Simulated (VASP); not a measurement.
# Al2Cu (Immm) in VASP: single point with PBE

Aim: the single point of Al2Cu with PBE.

Everything below comes from runs of VASP 6.6.1. Logs are shortened: lines on timing, memory, paths and dates and some standing lists are left out, and cuts for length are marked.

### 1 The cell of the first run

Symmetry: Immm, No. 71, orthorhombic system. The conventional cell has a = 4.089 Å, b = 4.396 Å, c = 5.782 Å, α = 90.00°, β = 90.00°, γ = 90.00°. Al (site symmetry mm2) has 4 Cu at 2.50 to 2.63 Å and 6 Al at 2.89 to 3.00 Å within 3.3 Å. Within 3.3 Å of Cu (site symmetry mmm) lie 8 Al at 2.50 to 2.63 Å.

### 2 Single point, PBE (strain +0.0750 x Voigt [0, 1, 0, 0, 0, 0])

File INCAR:

```
SYSTEM = Al2Cu
PREC     = Accurate       ! precision mode
ENCUT    = 520            ! plane-wave cutoff, eV
EDIFF    = 1E-6           ! SCF threshold, eV
ISMEAR   = 0              ! smearing method
SIGMA    = 0.15           ! smearing width, eV
LREAL    = .FALSE.        ! projectors in reciprocal space
LASPH    = .TRUE.         ! aspherical terms in the spheres
NELM     = 80             ! most SCF steps
ALGO     = Fast           ! electronic algorithm
ISIF     = 2              ! what is computed and relaxed
LWAVE    = .FALSE.        ! write WAVECAR
LCHARG   = .FALSE.        ! write CHGCAR
GGA      = PE             ! functional
NBANDS   = 16             ! bands
```

File KPOINTS:

```
regular mesh
0
G
  16 16 16
  0 0 0
```

File POSCAR:

```
Al2Cu
1.0
   -2.0446280232      2.1979751249      2.8912313231
    2.0446280232     -2.1979751249      2.8912313231
    2.0446280232      2.1979751249     -2.8912313231
Al Cu
2 1
Direct
    0.7500000000      0.2500000000      0.5000000000
    0.2500000000      0.7500000000      0.5000000000
    0.5000000000      0.5000000000      0.0000000000
```

Potentials or basis: VASP PAW PBE potentials, release 64 (Al, Cu).

On the command line:

```sh
cat potpaw_PBE.64/Al/POTCAR potpaw_PBE.64/Cu/POTCAR > POTCAR
mpirun -np 1 vasp_std > vasp.out
```

OUTCAR:

```text
SYSTEM = Al2Cu
   PREC = Accurate
   ENCUT = 520
   EDIFF = 1E-6
   ISMEAR = 0
   LREAL = .FALSE.
   LASPH = .TRUE.
   NELM = 80
   ISIF = 2
   GGA = PE

 ion  position               nearest neighbor table
   1  0.750  0.250  0.500-   3 2.50   3 2.50   3 2.63   3 2.63   2 2.89   2 2.89   2 3.00   2 3.00
                             2 3.00   2 3.00
   2  0.250  0.750  0.500-   3 2.50   3 2.50   3 2.63   3 2.63   1 2.89   1 2.89   1 3.00   1 3.00
                             1 3.00   1 3.00
   3  0.500  0.500  0.000-   1 2.50   2 2.50   1 2.50   2 2.50   1 2.63   2 2.63   2 2.63   1 2.63

  LATTYP: Found a body centered orthorhombic cell.
 ALAT       =     4.0892560464
 B/A-ratio  =     1.0750000000
 C/A-ratio  =     1.4140622599

  Lattice vectors:

 A1 = (  -2.0446280232,   2.1979751249,   2.8912313231)
 A2 = (   2.0446280232,  -2.1979751249,   2.8912313231)
 A3 = (   2.0446280232,   2.1979751249,  -2.8912313231)

Analysis of symmetry for initial positions (statically):
=====================================================================
 Subroutine PRICEL returns:
 Original cell was already a primitive cell.

 Routine SETGRP: Setting up the symmetry group for a
 body centered orthorhombic supercell.

 Subroutine GETGRP returns: Found  8 space group operations
 (whereof  8 operations were pure point group operations)
 out of a pool of  8 trial point group operations.

The static configuration has the point symmetry D_2h.

Analysis of symmetry for dynamics (positions and initial velocities):
=====================================================================
 Subroutine PRICEL returns:
 Original cell was already a primitive cell.

 Routine SETGRP: Setting up the symmetry group for a
 body centered orthorhombic supercell.

 Subroutine GETGRP returns: Found  8 space group operations
 (whereof  8 operations were pure point group operations)
 out of a pool of  8 trial point group operations.

The dynamic configuration has the point symmetry D_2h.

 Subroutine INISYM returns: Found  8 space group operations
 (whereof  8 operations are pure point group operations),
 and found     1 'primitive' translations

----------------------------------------------------------------------------------------

                                     Primitive cell

  volume of cell :      51.9733

  direct lattice vectors                    reciprocal lattice vectors
    -2.044628023  2.197975125  2.891231323     0.000000000  0.227482101  0.172936699
     2.044628023 -2.197975125  2.891231323     0.244543259  0.000000000  0.172936699
     2.044628023  2.197975125 -2.891231323     0.244543259  0.227482101  0.000000000

  length of vectors
     4.167831207  4.167831207  4.167831207     0.285753754  0.299513785  0.333990287

  position of ions in fractional coordinates (direct lattice)
     0.750000000  0.250000000  0.500000000
     0.250000000  0.750000000  0.500000000
     0.500000000  0.500000000  0.000000000

  ion indices of the primitive-cell ions
   primitive index   ion index
                 1           1
                 2           2
                 3           3

----------------------------------------------------------------------------------------

 KPOINTS: regular mesh

Automatic generation of k-mesh.
 Grid dimensions read from file:
 generate k-points for:   16   16   16

 Generating k-lattice:

  Cartesian coordinates                     Fractional coordinates (reciprocal lattice)
     0.000000000  0.014217631  0.010808544     0.062500000 -0.000000000  0.000000000
     0.015283954  0.000000000  0.010808544    -0.000000000  0.062500000  0.000000000
     0.015283954  0.014217631  0.000000000     0.000000000 -0.000000000  0.062500000

  Length of vectors
     0.017859610  0.018719612  0.020874393

  Shift w.r.t. Gamma in fractional coordinates (k-lattice)
     0.000000000  0.000000000  0.000000000

 Subroutine IBZKPT returns following result:
 ===========================================

 Found    621 irreducible k-points:

 Following reciprocal coordinates:
            Coordinates               Weight
  0.000000  0.000000  0.000000      1.000000
  0.062500  0.000000 -0.000000      4.000000
  0.125000  0.000000 -0.000000      4.000000
  0.187500  0.000000 -0.000000      4.000000
  0.250000  0.000000 -0.000000      4.000000
  0.312500  0.000000 -0.000000      4.000000
[... 16 lines left out ...]
 -0.187500  0.062500  0.000000      8.000000
 -0.125000  0.062500  0.000000      8.000000
 [... further k-points ...]
   k-points           NKPTS =    621   k-points in BZ     NKDIM =    621   number of bands    NBANDS=     16
   number of dos      NEDOS =    301   number of ions     NIONS =      3
   total plane-waves  NPLWV =  32768
   dimension x,y,z NGX =    32 NGY =   32 NGZ =   32
   dimension x,y,z NGXF=    64 NGYF=   64 NGZF=   64
   ions per type =               2   1
   NGX,Y,Z   is equivalent  to a cutoff of  12.76, 12.76, 12.76 a.u.
   NGXF,Y,Z  is equivalent  to a cutoff of  25.53, 25.53, 25.53 a.u.
 SYSTEM =  Al2Cu
   PREC   = accura    normal or accurate (medium, high low for compatibility)
   ISTART =      0    job   : 0-new  1-cont  2-samecut
   ICHARG =      2    charge: 1-file 2-atom 10-const
   ISPIN  =      1    spin polarized calculation?
   LNONCOLLINEAR =      F non collinear calculations
   LSORBIT =      F    spin-orbit coupling
   LASPH  =      T    aspherical Exc in radial PAW
   ENCUT  =  520.0 eV  38.22 Ry    6.18 a.u.   7.75  7.75  7.75*2*pi/ulx,y,z
   NELM   =     80;   NELMIN=  2; NELMDL= -5     # of ELM steps
   EDIFF  = 0.1E-05   stopping-criterion for ELM
   LREAL  =      F    real-space projection
   EDIFFG = 0.1E-04   stopping-criterion for IOM
   NSW    =      0    number of steps for IOM
   IBRION =     -1    ionic relax: 0-MD 1-quasi-New 2-CG
   NFREE  =      0    steps in history (QN), initial steepest desc. (CG)
   ISIF   =      2    stress and relaxation
   ISYM   =      2    0-nonsym 1-usesym 2-fastsym
   POTIM  = 0.5000    time-step for ionic-motion
   TEBEG  =    0.0;   TEEND  =   0.0 temperature during run
   PSTRESS=    0.0 pullay stress
   NELECT =      17.0000    total number of electrons
   NUPDOWN=      -1.0000    fix difference up-down
   EMIN   =  10.00;   EMAX   =-10.00  energy-range for DOS
   EFERMI =   0.00;   METHOD = LEGACY
   ISMEAR =     0;   SIGMA  =   0.15  broadening in eV -4-tet -1-fermi 0-gaus
   EFERMI_NEDOS =   21; number of points for ismear=-14 and -15
   IALGO  =     68    algorithm
   IMIX   =      4    mixing-type and parameters
     AMIX     =   0.40;   BMIX     =  1.00
     AMIX_MAG =   1.60;   BMIX_MAG =  1.00
  volume/ion in A,a.u.               =      17.32       116.91
  Fermi-wavevector in a.u.,A,eV,Ry     =   1.127971  2.131556 17.310937  1.272318
  Thomas-Fermi vector in A             =   2.264659
   LORBIT       =      0    0 simple, 1 ext, 2 COOP (PROOUT), +10 PAW based schemes
   GGA     = PE    functional components
   LHFCALC =     F    Hartree Fock is set to
   AEXX    =    0.0000 exact exchange contribution
   IVDW    =     0    specifies the selected vdW correction
   LEPSILON=     F    determine dielectric tensor
   LRPA    =     F    only Hartree local field effects (RPA)
 non-spin polarized calculation
 RMM-DIIS sequential band-by-band and
 Gauss-broadening in eV      SIGMA  =   0.15
  energy-cutoff  :      520.00
  volume of cell :       51.97
 maximum number of plane-waves:      1420
   NGX = 15   NGY = 15   NGZ = 15

 number of electron      17.0000013 magnetization

 Free energy of the ion-electron system (eV)
  ---------------------------------------------------
  ext. energy  EPLUGINS =         0.00000000
  ---------------------------------------------------
  free energy    TOTEN  =       -11.61885333 eV

  energy without entropy =      -11.60821278  energy(sigma->0) =      -11.61353305

 E-fermi :   6.1960     XC(G=0): -10.1111

 val. band max:        6.1939229883   @ k =   0.5000   0.5000   0.4375
 cond. band min:       6.1959623329   @ k =  -0.4375  -0.1875   0.0625
 fundamental gap:      0.0020393446
 Fermi energy:         6.1959594899

 k-point     1 :       0.0000    0.0000    0.0000
  band No.  band energies     occupation
      1      -3.4788      2.00000
      2       1.9496      2.00000
      3       1.9758      2.00000
      4       2.0013      2.00000
      5       2.4714      2.00000
      6       2.5149      2.00000
[... 8 lines left out ...]
     15      12.5488      0.00000
     16      13.5073      0.00000

 k-point     2 :       0.0625    0.0000   -0.0000
  band No.  band energies     occupation
      1      -3.4320      2.00000
      2       1.9426      2.00000
      3       1.9821      2.00000
      4       1.9964      2.00000
      5       2.4709      2.00000
      6       2.5131      2.00000
[... 8 lines left out ...]
     15      12.2700      0.00000
     16      12.9742      0.00000

 k-point     3 :       0.1250    0.0000   -0.0000
  band No.  band energies     occupation
      1      -3.2919      2.00000
      2       1.8978      2.00000
      3       1.9994      2.00000
      4       2.0024      2.00000
      5       2.4704      2.00000
      6       2.5090      2.00000
[... 8 lines left out ...]
     15      11.8210      0.00000
     16      12.5968      0.00000

 k-point     4 :       0.1875    0.0000   -0.0000
  band No.  band energies     occupation
      1      -3.0599      2.00000
      2       1.7985      2.00000
      3       2.0237      2.00000
      4       2.0237      2.00000
      5       2.4727      2.00000
      6       2.5055      2.00000
[... 8 lines left out ...]
     15      12.0541      0.00000
     16      12.5372      0.00000
[... 324 lines left out ...]
 k-point    22 :      -0.2500    0.0625    0.0000
  band No.  band energies     occupation
      1      -2.8218      2.00000
      2       1.7076      2.00000
      3       2.0311      2.00000
      4       2.0513      2.00000
      5       2.4547      2.00000
      6       2.5233      2.00000
[... 8 lines left out ...]
     15      12.4552      0.00000
     16      13.4123      0.00000

 k-point    23 :      -0.1875    0.0625    0.0000
  band No.  band energies     occupation
      1      -3.1105      2.00000
      2       1.8450      2.00000
      3       2.0039      2.00000
      4       2.0279      2.00000
      5       2.4530      2.00000
      6       2.5198      2.00000
[... 8 lines left out ...]
     15      12.3936      0.00000
     16      12.8660      0.00000

 k-point    24 :      -0.1250    0.0625    0.0000
  band No.  band energies     occupation
      1      -3.3087      2.00000
      2       1.9245      2.00000
      3       1.9792      2.00000
      4       2.0093      2.00000
      5       2.4576      2.00000
      6       2.5181      2.00000
[... 8 lines left out ...]
     15      12.4151      0.00000
     16      13.1454      0.00000

 [... further k-points ...]

------------------------ aborting loop because EDIFF is reached ----------------------------------------

  FORCE on cell =-STRESS in cart. coord.  units (eV):
  Direction    XX          YY          ZZ          XY          YZ          ZX
  --------------------------------------------------------------------------------------
  -------------------------------------------------------------------------------------
  Total       -0.3912755     -3.5216976     -1.0658577      0.0000000      0.0000000      0.0000000
  in kB      -12.0618319   -108.5632220    -32.8571495      0.0000000      0.0000000      0.0000000
  external PRESSURE =     -51.1607345 kB  Pullay stress =       0.0000000 kB

 VOLUME and BASIS-vectors are now :
 -----------------------------------------------------------------------------
  energy-cutoff  :      520.00
  volume of cell :       51.97
      direct lattice vectors                 reciprocal lattice vectors
    -2.044628023  2.197975125  2.891231323     0.000000000  0.227482101  0.172936699
     2.044628023 -2.197975125  2.891231323     0.244543259  0.000000000  0.172936699
     2.044628023  2.197975125 -2.891231323     0.244543259  0.227482101  0.000000000

 POSITION                                       TOTAL-FORCE (eV/Angst)
 -----------------------------------------------------------------------------------
     -0.00000      2.19798      1.44562        -0.000000      0.000000      0.228351
      2.04463      0.00000      1.44562         0.000000     -0.000000     -0.228351
      0.00000      0.00000      2.89123         0.000000      0.000000      0.000000
 -----------------------------------------------------------------------------------
    total drift:                               -0.000000      0.000000     -0.000000

  FREE ENERGIE OF THE ION-ELECTRON SYSTEM (eV)
  ---------------------------------------------------
  free  energy   TOTEN  =       -11.6188533282 eV

  energy  without entropy=      -11.6082127804  energy(sigma->0) =      -11.61353305
```

Run time: 3.6 min. Hardware: 1 thread of Intel Xeon 6975P-C (Granite Rapids), shared host; peak memory 0.58 GiB.

What came out:

| Item | Value |
| --- | --- |
| Free energy | -11.6189 eV |
| Pressure | -5.1 GPa |
| Largest force | 0.228 eV/Å |
| Band gap on the k mesh | zero (an odd number of electrons rules out a gap without spin polarisation) |

Forces in eV/Å, atoms in the order of the input:
```
Al   0.000  0.000  0.228
Al   0.000  0.000 -0.228
Cu   0.000  0.000  0.000
```

Caveat: the cell differs from its parent crystal (strain +0.0750 x Voigt [0, 1, 0, 0, 0, 0]); the stress differs along the axes, from -11 to -1 GPa.
